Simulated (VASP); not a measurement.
# CsI (Pm-3m) in VASP: dielectric tensor with PBEsol

Aim: the dielectric tensor of CsI with PBEsol.

Program: VASP 6.6.1. These are calculated values, not measurements. Logs are shortened: lines on timing, memory, paths and dates and some standing lists are left out, and cuts for length are marked.

## (1) The cell of the first run

It takes space group Pm-3m (No. 221, cubic). Conventional cell: a = 4.567 Å, b = 4.567 Å, c = 4.567 Å, α = 90.00°, β = 90.00°, γ = 90.00°. Cs (site symmetry m-3m) has 8 I at 3.95 Å and 6 Cs at 4.57 Å within 5.2 Å. Within 5.2 Å of I (site symmetry m-3m) lie 8 Cs at 3.95 Å and 6 I at 4.57 Å.

## (2) Dielectric tensor, PBEsol

Contents of INCAR:

```
SYSTEM = CsI
PREC = Accurate ; ENCUT = 400
EDIFF = 1E-8 ; ISMEAR = 0
SIGMA = 0.01 ; LREAL = .FALSE.
LASPH = .TRUE. ; NELM = 120
ALGO = Normal ; ISIF = 2
LWAVE = .FALSE. ; LCHARG = .FALSE.
GGA = PS ; LEPSILON = .TRUE.
GGA_COMPAT = .FALSE.
```

Contents of KPOINTS:

```
Automatic mesh
0
G
  5 5 5
  0 0 0
```

Contents of POSCAR:

```
CsI
1.0
    4.5667000000      0.0000000000      0.0000000000
    0.0000000000      4.5667000000      0.0000000000
    0.0000000000      0.0000000000      4.5667000000
Cs I
1 1
Direct
    0.0000000000      0.0000000000      0.0000000000
    0.5000000000      0.5000000000      0.5000000000
```

Potentials or basis: VASP PAW PBE potentials, release 64 (Cs_sv, I).

The run is started by

```
$ cat potpaw_PBE.64/Cs_sv/POTCAR potpaw_PBE.64/I/POTCAR > POTCAR
$ mpirun -np 1 vasp_std > vasp.out
```

OUTCAR:

```text
SYSTEM = CsI
   PREC = Accurate
   ENCUT = 400
   EDIFF = 1E-8
   ISMEAR = 0
   LREAL = .FALSE.
   LASPH = .TRUE.
   NELM = 120
   ISIF = 2
   GGA = PS
   LEPSILON = .TRUE.

 ion  position               nearest neighbor table
   1  0.000  0.000  0.000-
   2  0.500  0.500  0.500-

  LATTYP: Found a simple cubic cell.
 ALAT       =     4.5667000000

  Lattice vectors:

 A1 = (   4.5667000000,   0.0000000000,   0.0000000000)
 A2 = (   0.0000000000,   4.5667000000,   0.0000000000)
 A3 = (   0.0000000000,   0.0000000000,   4.5667000000)

Analysis of symmetry for initial positions (statically):
=====================================================================
 Subroutine PRICEL returns:
 Original cell was already a primitive cell.

 Routine SETGRP: Setting up the symmetry group for a
 simple cubic supercell.

 Subroutine GETGRP returns: Found 48 space group operations
 (whereof 48 operations were pure point group operations)
 out of a pool of 48 trial point group operations.

The static configuration has the point symmetry O_h .

Analysis of symmetry for dynamics (positions and initial velocities):
=====================================================================
 Subroutine PRICEL returns:
 Original cell was already a primitive cell.

 Routine SETGRP: Setting up the symmetry group for a
 simple cubic supercell.

 Subroutine GETGRP returns: Found 48 space group operations
 (whereof 48 operations were pure point group operations)
 out of a pool of 48 trial point group operations.

The dynamic configuration has the point symmetry O_h .

 Subroutine INISYM returns: Found 48 space group operations
 (whereof 48 operations are pure point group operations),
 and found     1 'primitive' translations

----------------------------------------------------------------------------------------

                                     Primitive cell

  volume of cell :      95.2374

  direct lattice vectors                    reciprocal lattice vectors
     4.566700000  0.000000000  0.000000000     0.218976504  0.000000000  0.000000000
     0.000000000  4.566700000  0.000000000     0.000000000  0.218976504  0.000000000
     0.000000000  0.000000000  4.566700000     0.000000000  0.000000000  0.218976504

  length of vectors
     4.566700000  4.566700000  4.566700000     0.218976504  0.218976504  0.218976504

  position of ions in fractional coordinates (direct lattice)
     0.000000000  0.000000000  0.000000000
     0.500000000  0.500000000  0.500000000

  ion indices of the primitive-cell ions
   primitive index   ion index
                 1           1
                 2           2

----------------------------------------------------------------------------------------

 KPOINTS: Automatic mesh

Automatic generation of k-mesh.
 Grid dimensions read from file:
 generate k-points for:    5    5    5

 Generating k-lattice:

  Cartesian coordinates                     Fractional coordinates (reciprocal lattice)
     0.043795301  0.000000000  0.000000000     0.200000000  0.000000000  0.000000000
     0.000000000  0.043795301  0.000000000     0.000000000  0.200000000  0.000000000
     0.000000000  0.000000000  0.043795301     0.000000000  0.000000000  0.200000000

  Length of vectors
     0.043795301  0.043795301  0.043795301

  Shift w.r.t. Gamma in fractional coordinates (k-lattice)
     0.000000000  0.000000000  0.000000000

 Subroutine IBZKPT returns following result:
 ===========================================

 Found     10 irreducible k-points:

 Following reciprocal coordinates:
            Coordinates               Weight
  0.000000  0.000000  0.000000      1.000000
  0.200000  0.000000  0.000000      6.000000
  0.400000  0.000000  0.000000      6.000000
  0.200000  0.200000  0.000000     12.000000
  0.400000  0.200000  0.000000     24.000000
  0.400000  0.400000  0.000000     12.000000
  0.200000  0.200000  0.200000      8.000000
  0.400000  0.200000  0.200000     24.000000
  0.400000  0.400000  0.200000     24.000000
  0.400000  0.400000  0.400000      8.000000
   k-points           NKPTS =     10   k-points in BZ     NKDIM =     10   number of bands    NBANDS=     12
   number of dos      NEDOS =    301   number of ions     NIONS =      2
   total plane-waves  NPLWV =  27000
   dimension x,y,z NGX =    30 NGY =   30 NGZ =   30
   dimension x,y,z NGXF=    60 NGYF=   60 NGZF=   60
   ions per type =               1   1
   NGX,Y,Z   is equivalent  to a cutoff of  10.92, 10.92, 10.92 a.u.
   NGXF,Y,Z  is equivalent  to a cutoff of  21.84, 21.84, 21.84 a.u.
 SYSTEM =  CsI
   PREC   = accura    normal or accurate (medium, high low for compatibility)
   ISTART =      0    job   : 0-new  1-cont  2-samecut
   ICHARG =      2    charge: 1-file 2-atom 10-const
   ISPIN  =      1    spin polarized calculation?
   LNONCOLLINEAR =      F non collinear calculations
   LSORBIT =      F    spin-orbit coupling
   LASPH  =      T    aspherical Exc in radial PAW
   ENCUT  =  400.0 eV  29.40 Ry    5.42 a.u.   7.45  7.45  7.45*2*pi/ulx,y,z
   NELM   =    120;   NELMIN=  2; NELMDL= -5     # of ELM steps
   EDIFF  = 0.1E-07   stopping-criterion for ELM
   LREAL  =      F    real-space projection
   EDIFFG = 0.1E-06   stopping-criterion for IOM
   NSW    =      0    number of steps for IOM
   IBRION =     -1    ionic relax: 0-MD 1-quasi-New 2-CG
   NFREE  =      0    steps in history (QN), initial steepest desc. (CG)
   ISIF   =      2    stress and relaxation
   ISYM   =      2    0-nonsym 1-usesym 2-fastsym
   POTIM  = 0.5000    time-step for ionic-motion
   TEBEG  =    0.0;   TEEND  =   0.0 temperature during run
   PSTRESS=    0.0 pullay stress
   NELECT =      16.0000    total number of electrons
   NUPDOWN=      -1.0000    fix difference up-down
   EMIN   =  10.00;   EMAX   =-10.00  energy-range for DOS
   EFERMI =   0.00;   METHOD = LEGACY
   ISMEAR =     0;   SIGMA  =   0.01  broadening in eV -4-tet -1-fermi 0-gaus
   EFERMI_NEDOS =   21; number of points for ismear=-14 and -15
   IALGO  =     38    algorithm
   IMIX   =      4    mixing-type and parameters
     AMIX     =   0.40;   BMIX     =  1.00
     AMIX_MAG =   1.60;   BMIX_MAG =  1.00
  volume/ion in A,a.u.               =      47.62       321.35
  Fermi-wavevector in a.u.,A,eV,Ry     =   0.903328  1.707043 11.102385  0.816002
  Thomas-Fermi vector in A             =   2.026641
   LORBIT       =      0    0 simple, 1 ext, 2 COOP (PROOUT), +10 PAW based schemes
   GGA     = PS    functional components
   LHFCALC =     F    Hartree Fock is set to
   AEXX    =    0.0000 exact exchange contribution
   IVDW    =     0    specifies the selected vdW correction
   LEPSILON=     T    determine dielectric tensor
   LRPA    =     F    only Hartree local field effects (RPA)
 non-spin polarized calculation
 Gauss-broadening in eV      SIGMA  =   0.01
  energy-cutoff  :      400.00
  volume of cell :       95.24
 maximum number of plane-waves:      1763
 NGX is ok and might be reduce to    30

--------------------------------------- Ionic step        1  -------------------------------------------

 number of electron      16.0000007 magnetization

 E-fermi :   0.7027     XC(G=0):  -7.9523

 val. band max:        0.6516773968   @ k =   0.4000   0.4000   0.0000
 cond. band min:       4.4018974689   @ k =   0.0000   0.0000   0.0000
 fundamental gap:      3.7502200721
 Fermi energy:         0.7026545863

 k-point     1 :       0.0000    0.0000    0.0000
  band No.  band energies     occupation
      1     -19.6602      2.00000
      2      -9.9955      2.00000
      3      -6.3439      2.00000
      4      -6.3439      2.00000
      5      -6.3439      2.00000
      6       0.6082      2.00000
      7       0.6082      2.00000
      8       0.6082      2.00000
      9       4.4019      0.00000
     10       4.7783      0.00000
     11       4.7783      0.00000
     12       8.4427      0.00000
[... 121 lines left out ...]
 k-point    10 :       0.4000    0.4000    0.4000
  band No.  band energies     occupation
      1     -19.5973      2.00000
      2      -9.7521      2.00000
      3      -6.5958      2.00000
      4      -6.5838      2.00000
      5      -6.5838      2.00000
      6      -0.5141      2.00000
      7      -0.5141      2.00000
      8      -0.3811      2.00000
      9       6.7144      0.00000
     10       7.3333      0.00000
     11       7.3333      0.00000
     12       8.3649      0.00000

  FORCE on cell =-STRESS in cart. coord.  units (eV):
  Direction    XX          YY          ZZ          XY          YZ          ZX
  --------------------------------------------------------------------------------------
  -------------------------------------------------------------------------------------
  Total       -0.2484406     -0.2484406     -0.2484406     -0.0000000      0.0000000      0.0000000
  in kB       -4.1795130     -4.1795130     -4.1795130     -0.0000000      0.0000000      0.0000000
  external PRESSURE =      -4.1795130 kB  Pullay stress =       0.0000000 kB

 VOLUME and BASIS-vectors are now :
 -----------------------------------------------------------------------------
  energy-cutoff  :      400.00
  volume of cell :       95.24
      direct lattice vectors                 reciprocal lattice vectors
     4.566700000  0.000000000  0.000000000     0.218976504  0.000000000  0.000000000
     0.000000000  4.566700000  0.000000000     0.000000000  0.218976504  0.000000000
     0.000000000  0.000000000  4.566700000     0.000000000  0.000000000  0.218976504

 POSITION                                       TOTAL-FORCE (eV/Angst)
 -----------------------------------------------------------------------------------
      0.00000      0.00000      0.00000         0.000000      0.000000      0.000000
      2.28335      2.28335      2.28335         0.000000      0.000000      0.000000
 -----------------------------------------------------------------------------------
    total drift:                                0.000000     -0.000000     -0.000000

  FREE ENERGIE OF THE ION-ELECTRON SYSTEM (eV)
  ---------------------------------------------------
  free  energy   TOTEN  =        -5.7702468745 eV

  energy  without entropy=       -5.7702468745  energy(sigma->0) =       -5.77024687

 HEAD OF MICROSCOPIC STATIC DIELECTRIC TENSOR (INDEPENDENT PARTICLE, excluding Hartree and local field effects)
 ------------------------------------------------------
           3.799090     0.000000    -0.000000
          -0.000000     3.799090     0.000000
           0.000000     0.000000     3.799090
 ------------------------------------------------------

 Free energy of the ion-electron system (eV)
  ---------------------------------------------------
  ---------------------------------------------------
  free energy    TOTEN  =        -0.72071858 eV

  energy without entropy =       -0.72071858

------------------------ aborting loop because EDIFF is reached ----------------------------------------

--------------------------------------- Ionic step        2  -------------------------------------------

------------------------ aborting loop because EDIFF is reached ----------------------------------------

--------------------------------------- Ionic step        3  -------------------------------------------

 Free energy of the ion-electron system (eV)
  ---------------------------------------------------
  ---------------------------------------------------
  free energy    TOTEN  =        -0.72071855 eV

  energy without entropy =       -0.72071855

------------------------ aborting loop because EDIFF is reached ----------------------------------------

 PIEZOELECTRIC TENSOR FIELD DIRECTION 3  (e Angst)
 -----------------------------------------------------------------------------
    -0.00043  0.00000 -0.00000           (  0.00001  0.00000 -0.00000)
     0.00000 -0.00043  0.00000           (  0.00000  0.00001  0.00000)
    -0.00000 -0.00000 -0.00261           ( -0.00000  0.00000  0.00004)

 PIEZOELECTRIC TENSOR FIELD DIRECTION 3  (C/m^2)
 -----------------------------------------------------------------------------
    -0.00007  0.00000 -0.00000
     0.00000 -0.00007  0.00000
    -0.00000 -0.00000 -0.00044

 MACROSCOPIC STATIC DIELECTRIC TENSOR (including local field effects in DFT)
 ------------------------------------------------------
           3.418975    -0.000000     0.000000
           0.000000     3.418975    -0.000000
          -0.000000     0.000000     3.418975
 ------------------------------------------------------

 PIEZOELECTRIC TENSOR (including local field effects)  for field in x, y, z        (e  Angst)
          XX          YY          ZZ          XY          YZ          ZX
  --------------------------------------------------------------------------------
  x     0.00000     0.00000     0.00000     0.00000     0.00000     0.00000
  y     0.00000     0.00000     0.00000     0.00000     0.00000     0.00000
  z     0.00000     0.00000     0.00000     0.00000     0.00000     0.00000

 PIEZOELECTRIC TENSOR (including local field effects)  for field in x, y, z        (C/m^2)
          XX          YY          ZZ          XY          YZ          ZX
  --------------------------------------------------------------------------------
  x     0.00000     0.00000     0.00000     0.00000     0.00000     0.00000
  y     0.00000     0.00000     0.00000     0.00000     0.00000     0.00000
  z     0.00000     0.00000     0.00000     0.00000     0.00000     0.00000

 BORN EFFECTIVE CHARGES (including local field effects) (in |e|, cummulative output)
 ---------------------------------------------------------------------------------
 ion    1
    1     1.32854    -0.00000    -0.00000
    2    -0.00000     1.32854     0.00000
    3     0.00000     0.00000     1.32854
 ion    2
    1    -1.32854     0.00000     0.00000
    2     0.00000    -1.32854     0.00000
    3    -0.00000     0.00000    -1.32854
```

Run time: 82 s. Hardware: 1 thread of AMD EPYC 7R13 (Zen 3), shared host; peak memory 0.16 GiB.

Results:

| Property | Result |
| --- | --- |
| Band gap on the k mesh | 3.75 eV (least direct gap 3.79 eV) |
| Electronic dielectric tensor (diagonal) | 3.42 |
| Born charges (mean of the diagonal) | Cs +1.33; I -1.33 e |

Electronic dielectric tensor:
```
3.42 0.00 0.00
0.00 3.42 0.00
0.00 0.00 3.42
```

Born effective charge tensors (e):
atom 1, Cs
```
1.33 0.00 0.00
0.00 1.33 0.00
0.00 0.00 1.33
```
atom 2, I
```
-1.33  0.00  0.00
 0.00 -1.33  0.00
 0.00  0.00 -1.33
```

Caveat: the PAW data sets were made with another functional, which shifts forces and pressure a little; spin-orbit coupling is left out, which moves the levels of the heavy elements; an odd mesh through Γ misses points on the zone boundary, where band edges can lie.
